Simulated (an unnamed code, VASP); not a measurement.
**Cd2Cu2O in VASP and in the unnamed code**

```
Cd Cu O
1.0
     3.17424    0.00000    0.00000
    -1.58712    2.74897    0.00000
     0.00000    0.00000    8.70449
Cd Cu O
2 2 1
Cartesian
  0.0000 1.8326 1.4899
  1.5871 0.9163 7.2146
  1.5871 0.9163 3.5156
  0.0000 1.8326 5.1889
  0.0000 0.0000 0.0000
```

Alike in both runs: functional PBE; k mesh 12 × 12 × 4; occupations gaussian, width 0.1 eV; no spin polarisation.

The unnamed code relaxed the structure, and its values are those at the end. VASP's run is a single point on that final structure, the one shown.

```csv
,VASP,unnamed code
version,VASP 6.6.1,unnamed code
potentials or method,"VASP PAW PBE potentials, release 64 (Cd, Cu, O)","scalar-relativistic, plane waves, PAW"
plane-wave cutoff (eV),520,420
valence electrons in the cell,52,84
```

The unnamed code gave:

| Item | Value |
| --- | --- |
| gap on the k mesh at the Fermi level (eV) | none |
| pressure (GPa) | 0.0 |
| rms of the force components (eV/Å) | 0.004 |

Question: Estimate VASP's values.

Answer: gap on the k mesh at the Fermi level (eV): none; pressure (GPa): 0.9; rms of the force components (eV/Å): 0.024.

A gap of «none» marks a metal or a gap that the smearing closes. The functional is the same, so the differences come from potentials, cutoffs and numerics. VASP's potentials hold 52 valence electrons a cell and the unnamed code's 84, so a difference there can come from the potentials and not from the codes.

How long it took:

- unnamed code: 72 s of wall time on 1 thread of an Arm Neoverse V2, started by `dft run input.yaml --threads 1 --pin off --max-ram 2560MiB --backend cpu --events-out ev --progress --plain --runs-dir out`.

Each run was timed once on a shared host, so it is rough. The unnamed code's time covers its whole relaxation, of 5 steps. The unnamed code was a development build.
